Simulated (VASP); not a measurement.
Se, 3 atoms in the cell. It takes space group P3_221 (No. 154, trigonal). Conventional cell: a = 4.430 Å, b = 4.430 Å, c = 4.996 Å, α = 90.00°, β = 90.00°, γ = 120.00°. Within 3.1 Å of Se (site symmetry 2) lie 2 Se at 2.38 Å. 

- Program: VASP 6.6.1
- Task: single point
- Functional: r2SCAN
- Potentials or basis: VASP PAW PBE potentials, release 64 (Se)
- Cutoff: 520 eV
- k mesh: 6 × 6 × 6
- Occupations: gaussian, width 0.02 eV
- Spin: no spin polarisation
- Dipole correction: no
- Further INCAR settings: ALGO = Normal; EDIFF = 1e-07; NBANDS = 16

Potentials or basis: VASP PAW PBE potentials, release 64 (Se).

Run with:

```console
$ cat potpaw_PBE.64/Se/POTCAR > POTCAR
$ cp INCAR.step1 INCAR
$ mpirun -np 1 vasp_std > vasp.out
$ cp INCAR.step2 INCAR
$ mpirun -np 1 vasp_std > vasp.out
```

Hardware: 1 thread of Intel(R) Xeon(R) Platinum 8259CL CPU @ 2.50GHz (Skylake/Cascade Lake), with other jobs on the host.

Q: How long does it take, and how much memory?

A: Run time: 3.2 min on 1 thread of Intel(R) Xeon(R) Platinum 8259CL CPU @ 2.50GHz (Skylake/Cascade Lake), on a shared host, peak memory 0.23 GiB. Counts: k points 34.
